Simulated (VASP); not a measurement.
# Al3B2Sb (P3m1) in VASP: notebook

Al3B2Sb is run at these levels: PBE; tasks: single point, relaxation of cell and atoms.

Program: VASP 6.6.1. These are calculated values, not measurements. Logs are shortened: lines on timing, memory, paths and dates and some standing lists are left out, and cuts for length are marked.

## Step 1: The cell of the first run

The structure is trigonal, space group P3m1 (No. 156). Conventional cell: a = 3.076 Å, b = 3.076 Å, c = 10.779 Å, α = 90.00°, β = 90.00°, γ = 120.00°. Al (site symmetry 3m) has 6 B at 2.38 to 2.44 Å and 3 Sb at 2.98 Å and 6 Al at 3.08 Å within 3.1 Å. Within 3.2 Å of Al (site symmetry 3m) lie 6 B at 2.44 to 2.50 Å and 9 Al at 2.84 to 3.08 Å. Al (site symmetry 3m) has 9 Al at 2.84 to 3.08 Å and 3 Sb at 3.34 Å within 3.7 Å. Within 2.4 Å of B (site symmetry 3m) lie 3 B at 1.78 Å. Within 2.4 Å of B (site symmetry 3m) lie 3 B at 1.78 Å and 3 Al at 2.38 Å. Within 3.9 Å of Sb (site symmetry 3m) lie 6 Al at 2.98 to 3.34 Å and 6 Sb at 3.08 Å.

## Step 2: Single point, PBE

INCAR

```
SYSTEM = Al3B2Sb
ALGO     = Normal         ! electronic algorithm
EDIFF    = 1E-6           ! SCF threshold, eV
ENCUT    = 520            ! plane-wave cutoff, eV
GGA      = PE             ! functional
ISIF     = 2              ! what is computed and relaxed
ISMEAR   = 0              ! smearing method
LASPH    = .TRUE.         ! aspherical terms in the spheres
LCHARG   = .FALSE.        ! write CHGCAR
LREAL    = .FALSE.        ! projectors in reciprocal space
LWAVE    = .FALSE.        ! write WAVECAR
NBANDS   = 19             ! bands
NELM     = 100            ! most SCF steps
PREC     = Accurate       ! precision mode
SIGMA    = 0.2            ! smearing width, eV
```

KPOINTS

```
k-points
0
G
  6 6 2
  0 0 0
```

POSCAR

```
Al3B2Sb
1.0
    3.0759311385      0.0000000000      0.0000000000
   -1.5379655692      2.6638345062      0.0000000000
    0.0000000000      0.0000000000     10.7792045311
Al B Sb
3 2 1
Direct
    0.0000000000      0.0000000000      0.1426215782
    0.0000000000      0.0000000000      0.8326806833
    0.6666666667      0.3333333333      0.6270838082
    0.3333333333      0.6666666667     -0.0124949567
    0.6666666667      0.3333333333     -0.0046614847
    0.3333333333      0.6666666667      0.3647703717
```

Potentials or basis: VASP PAW PBE potentials, release 64 (Al, B, Sb).

The run is started by

```bash
cat potpaw_PBE.64/Al/POTCAR potpaw_PBE.64/B/POTCAR potpaw_PBE.64/Sb/POTCAR > POTCAR
mpirun -np 1 vasp_std > vasp.out
```

OUTCAR:

```text
SYSTEM = Al3B2Sb
   EDIFF = 1E-6
   ENCUT = 520
   GGA = PE
   ISIF = 2
   ISMEAR = 0
   LASPH = .TRUE.
   LREAL = .FALSE.
   NELM = 100
   PREC = Accurate

 ion  position               nearest neighbor table
   1  0.000  0.000  0.143-   5 2.38   5 2.38   5 2.38   4 2.44   4 2.44   4 2.44   6 2.98   6 2.98
                             6 2.98   2 3.34
   2  0.000  0.000  0.833-   4 2.44   4 2.44   4 2.44   5 2.50   5 2.50   5 2.50   3 2.84   3 2.84
                             3 2.84   1 3.34
   3  0.667  0.333  0.627-   2 2.84   2 2.84   2 2.84   6 3.34   6 3.34   6 3.34
   4  0.333  0.667  0.988-   5 1.78   5 1.78   5 1.78   2 2.44   2 2.44   2 2.44   1 2.44   1 2.44
                             1 2.44
   5  0.667  0.333  0.995-   4 1.78   4 1.78   4 1.78   1 2.38   1 2.38   1 2.38   2 2.50   2 2.50
                             2 2.50
   6  0.333  0.667  0.365-   1 2.98   1 2.98   1 2.98   3 3.34   3 3.34   3 3.34

  LATTYP: Found a hexagonal cell.
 ALAT       =     3.0759311385
 C/A-ratio  =     3.5043712118

  Lattice vectors:

 A1 = (   3.0759311385,   0.0000000000,   0.0000000000)
 A2 = (  -1.5379655692,   2.6638345062,   0.0000000000)
 A3 = (   0.0000000000,   0.0000000000,  10.7792045311)

Analysis of symmetry for initial positions (statically):
=====================================================================
 Subroutine PRICEL returns:
 Original cell was already a primitive cell.

 Routine SETGRP: Setting up the symmetry group for a
 hexagonal supercell.

 Subroutine GETGRP returns: Found  6 space group operations
 (whereof  6 operations were pure point group operations)
 out of a pool of 24 trial point group operations.

The static configuration has the point symmetry C_3v.

Analysis of symmetry for dynamics (positions and initial velocities):
=====================================================================
 Subroutine PRICEL returns:
 Original cell was already a primitive cell.

 Routine SETGRP: Setting up the symmetry group for a
 hexagonal supercell.

 Subroutine GETGRP returns: Found  6 space group operations
 (whereof  6 operations were pure point group operations)
 out of a pool of 24 trial point group operations.

The dynamic configuration has the point symmetry C_3v.

 Subroutine INISYM returns: Found  6 space group operations
 (whereof  6 operations are pure point group operations),
 and found     1 'primitive' translations

----------------------------------------------------------------------------------------

                                     Primitive cell

  volume of cell :      88.3223

  direct lattice vectors                    reciprocal lattice vectors
     3.075931139  0.000000000  0.000000000     0.325104807  0.187699348  0.000000000
    -1.537965569  2.663834506  0.000000000     0.000000000  0.375398696  0.000000000
     0.000000000  0.000000000 10.779204531     0.000000000  0.000000000  0.092771224

  length of vectors
     3.075931139  3.075931138 10.779204531     0.375398696  0.375398696  0.092771224

  position of ions in fractional coordinates (direct lattice)
     0.000000000  0.000000000  0.142621578
     0.000000000  0.000000000  0.832680683
     0.666666667  0.333333333  0.627083808
     0.333333333  0.666666667  0.987505043
     0.666666667  0.333333333  0.995338515
     0.333333333  0.666666667  0.364770372

  ion indices of the primitive-cell ions
   primitive index   ion index
                 1           1
                 2           2
                 3           3
                 4           4
                 5           5
                 6           6

----------------------------------------------------------------------------------------

 KPOINTS: k-points

Automatic generation of k-mesh.
 Grid dimensions read from file:
 generate k-points for:    6    6    2

 Generating k-lattice:

  Cartesian coordinates                     Fractional coordinates (reciprocal lattice)
     0.054184135  0.031283225  0.000000000     0.166666667 -0.000000000  0.000000000
     0.000000000  0.062566449  0.000000000     0.000000000  0.166666667  0.000000000
     0.000000000  0.000000000  0.046385612     0.000000000  0.000000000  0.500000000

  Length of vectors
     0.062566449  0.062566449  0.046385612

  Shift w.r.t. Gamma in fractional coordinates (k-lattice)
     0.000000000  0.000000000  0.000000000

 Subroutine IBZKPT returns following result:
 ===========================================

 Found     14 irreducible k-points:

 Following reciprocal coordinates:
            Coordinates               Weight
  0.000000  0.000000  0.000000      1.000000
  0.166667 -0.000000  0.000000      6.000000
  0.333333 -0.000000  0.000000      6.000000
  0.500000 -0.000000  0.000000      3.000000
  0.166667  0.166667  0.000000      6.000000
  0.333333  0.166667  0.000000     12.000000
  0.333333  0.333333  0.000000      2.000000
  0.000000  0.000000  0.500000      1.000000
  0.166667 -0.000000  0.500000      6.000000
  0.333333 -0.000000  0.500000      6.000000
  0.500000 -0.000000  0.500000      3.000000
  0.166667  0.166667  0.500000      6.000000
  0.333333  0.166667  0.500000     12.000000
  0.333333  0.333333  0.500000      2.000000
   k-points           NKPTS =     14   k-points in BZ     NKDIM =     14   number of bands    NBANDS=     19
   number of dos      NEDOS =    301   number of ions     NIONS =      6
   total plane-waves  NPLWV =  46080
   dimension x,y,z NGX =    24 NGY =   24 NGZ =   80
   dimension x,y,z NGXF=    48 NGYF=   48 NGZF=  160
   ions per type =               3   2   1
   NGX,Y,Z   is equivalent  to a cutoff of  12.97, 12.97, 12.34 a.u.
   NGXF,Y,Z  is equivalent  to a cutoff of  25.94, 25.94, 24.68 a.u.
 SYSTEM =  Al3B2Sb
   PREC   = accura    normal or accurate (medium, high low for compatibility)
   ISTART =      0    job   : 0-new  1-cont  2-samecut
   ICHARG =      2    charge: 1-file 2-atom 10-const
   ISPIN  =      1    spin polarized calculation?
   LNONCOLLINEAR =      F non collinear calculations
   LSORBIT =      F    spin-orbit coupling
   LASPH  =      T    aspherical Exc in radial PAW
   ENCUT  =  520.0 eV  38.22 Ry    6.18 a.u.   5.72  5.72 20.04*2*pi/ulx,y,z
   NELM   =    100;   NELMIN=  2; NELMDL= -5     # of ELM steps
   EDIFF  = 0.1E-05   stopping-criterion for ELM
   LREAL  =      F    real-space projection
   EDIFFG = 0.1E-04   stopping-criterion for IOM
   NSW    =      0    number of steps for IOM
   IBRION =     -1    ionic relax: 0-MD 1-quasi-New 2-CG
   NFREE  =      0    steps in history (QN), initial steepest desc. (CG)
   ISIF   =      2    stress and relaxation
   ISYM   =      2    0-nonsym 1-usesym 2-fastsym
   POTIM  = 0.5000    time-step for ionic-motion
   TEBEG  =    0.0;   TEEND  =   0.0 temperature during run
   PSTRESS=    0.0 pullay stress
   NELECT =      20.0000    total number of electrons
   NUPDOWN=      -1.0000    fix difference up-down
   EMIN   =  10.00;   EMAX   =-10.00  energy-range for DOS
   EFERMI =   0.00;   METHOD = LEGACY
   ISMEAR =     0;   SIGMA  =   0.20  broadening in eV -4-tet -1-fermi 0-gaus
   EFERMI_NEDOS =   21; number of points for ismear=-14 and -15
   IALGO  =     38    algorithm
   IMIX   =      4    mixing-type and parameters
     AMIX     =   0.40;   BMIX     =  1.00
     AMIX_MAG =   1.60;   BMIX_MAG =  1.00
  volume/ion in A,a.u.               =      14.72        99.34
  Fermi-wavevector in a.u.,A,eV,Ry     =   0.997841  1.885646 13.547137  0.995686
  Thomas-Fermi vector in A             =   2.130024
   LORBIT       =      0    0 simple, 1 ext, 2 COOP (PROOUT), +10 PAW based schemes
   GGA     = PE    functional components
   LHFCALC =     F    Hartree Fock is set to
   AEXX    =    0.0000 exact exchange contribution
   IVDW    =     0    specifies the selected vdW correction
   LEPSILON=     F    determine dielectric tensor
   LRPA    =     F    only Hartree local field effects (RPA)
 non-spin polarized calculation
 Gauss-broadening in eV      SIGMA  =   0.20
  energy-cutoff  :      520.00
  volume of cell :       88.32
 maximum number of plane-waves:      2404
 NGX is ok and might be reduce to    24
   NGX = 11   NGY = 11   NGZ = 41

 number of electron      20.0000000 magnetization

 Free energy of the ion-electron system (eV)
  ---------------------------------------------------
  ext. energy  EPLUGINS =         0.00000000
  ---------------------------------------------------
  free energy    TOTEN  =       -27.93899232 eV

  energy without entropy =      -27.91026106  energy(sigma->0) =      -27.92462669

 E-fermi :   8.3901     XC(G=0): -10.5694

 val. band max:        8.3059006487   @ k =   0.3333   0.1667   0.5000
 cond. band min:       8.5338327784   @ k =   0.3333   0.3333   0.0000
 fundamental gap:      0.2279321298
 Fermi energy:         8.3900922408

 k-point     1 :       0.0000    0.0000    0.0000
  band No.  band energies     occupation
      1      -5.8541      2.00000
      2      -4.5476      2.00000
      3      -1.6566      2.00000
      4       0.7489      2.00000
      5       1.7805      2.00000
      6       6.5670      2.00000
[... 11 lines left out ...]
     18      17.2053      0.00000
     19      17.2080      0.00000

 k-point     2 :       0.1667   -0.0000    0.0000
  band No.  band energies     occupation
      1      -5.3618      2.00000
      2      -3.9489      2.00000
      3      -1.0846      2.00000
      4       1.3046      2.00000
      5       2.3523      2.00000
      6       5.1898      2.00000
[... 11 lines left out ...]
     18      15.4251      0.00000
     19      15.9683      0.00000

 k-point     3 :       0.3333   -0.0000    0.0000
  band No.  band energies     occupation
      1      -3.9062      2.00000
      2      -2.1622      2.00000
      3       0.6083      2.00000
      4       1.6180      2.00000
      5       2.9387      2.00000
      6       4.0153      2.00000
[... 214 lines left out ...]
      1      -2.4835      2.00000
      2      -0.4941      2.00000
      3       0.2777      2.00000
      4       2.4911      2.00000
      5       2.8009      2.00000
      6       3.6713      2.00000
[... 11 lines left out ...]
     18      14.1625      0.00000
     19      14.7258      0.00000

 k-point    14 :       0.3333    0.3333    0.5000
  band No.  band energies     occupation
      1      -0.3800      2.00000
      2      -0.3646      2.00000
      3       0.2295      2.00000
      4       1.1350      2.00000
      5       3.8663      2.00000
      6       3.9022      2.00000
[... 11 lines left out ...]
     18      11.9024      0.00000
     19      15.9066      0.00000

------------------------ aborting loop because EDIFF is reached ----------------------------------------

  FORCE on cell =-STRESS in cart. coord.  units (eV):
  Direction    XX          YY          ZZ          XY          YZ          ZX
  --------------------------------------------------------------------------------------
  -------------------------------------------------------------------------------------
  Total       -0.0172387     -0.0172387     -0.0434166     -0.0000000      0.0000000      0.0000000
  in kB       -0.3127115     -0.3127115     -0.7875826     -0.0000000      0.0000000      0.0000000
  external PRESSURE =      -0.4710019 kB  Pullay stress =       0.0000000 kB

 VOLUME and BASIS-vectors are now :
 -----------------------------------------------------------------------------
  energy-cutoff  :      520.00
  volume of cell :       88.32
      direct lattice vectors                 reciprocal lattice vectors
     3.075931139  0.000000000  0.000000000     0.325104807  0.187699348  0.000000000
    -1.537965569  2.663834506  0.000000000     0.000000000  0.375398696  0.000000000
     0.000000000  0.000000000 10.779204531     0.000000000  0.000000000  0.092771224

 POSITION                                       TOTAL-FORCE (eV/Angst)
 -----------------------------------------------------------------------------------
      0.00000      0.00000      1.53735         0.000000      0.000000     -0.021615
      0.00000      0.00000      8.97564         0.000000      0.000000      0.045679
      1.53797      0.88794      6.75946         0.000000      0.000000     -0.002788
     -0.00000      1.77589     10.64452        -0.000000     -0.000000      0.003401
      1.53797      0.88794     10.72896         0.000000      0.000000     -0.000292
     -0.00000      1.77589      3.93193        -0.000000     -0.000000     -0.024386
 -----------------------------------------------------------------------------------
    total drift:                                0.000000     -0.000000      0.000224

  FREE ENERGIE OF THE ION-ELECTRON SYSTEM (eV)
  ---------------------------------------------------
  free  energy   TOTEN  =       -27.9389923223 eV

  energy  without entropy=      -27.9102610603  energy(sigma->0) =      -27.92462669
```

It took 16 s on 1 thread of Intel Xeon 6975P-C (Granite Rapids), shared host; peak memory 0.2 GiB.

What came out:

| Property | Result |
| --- | --- |
| Free energy | -27.9390 eV |
| Pressure | 0.0 GPa |
| Largest force | 0.046 eV/Å |
| Band gap on the k mesh | zero (band 10 reaches 12.31 eV, above the bottom of band 11 at 6.54 eV) |

Forces on the atoms (eV/Å):
```
Al   0.000  0.000 -0.022
Al   0.000  0.000  0.046
Al   0.000  0.000 -0.003
B    0.000  0.000  0.003
B    0.000  0.000  0.000
Sb   0.000  0.000 -0.024
```

Caveat: the k points lie up to 0.39 Å⁻¹ apart; spin-orbit coupling is left out, which moves the levels of the heavy elements.

[end of part 1 of 2]
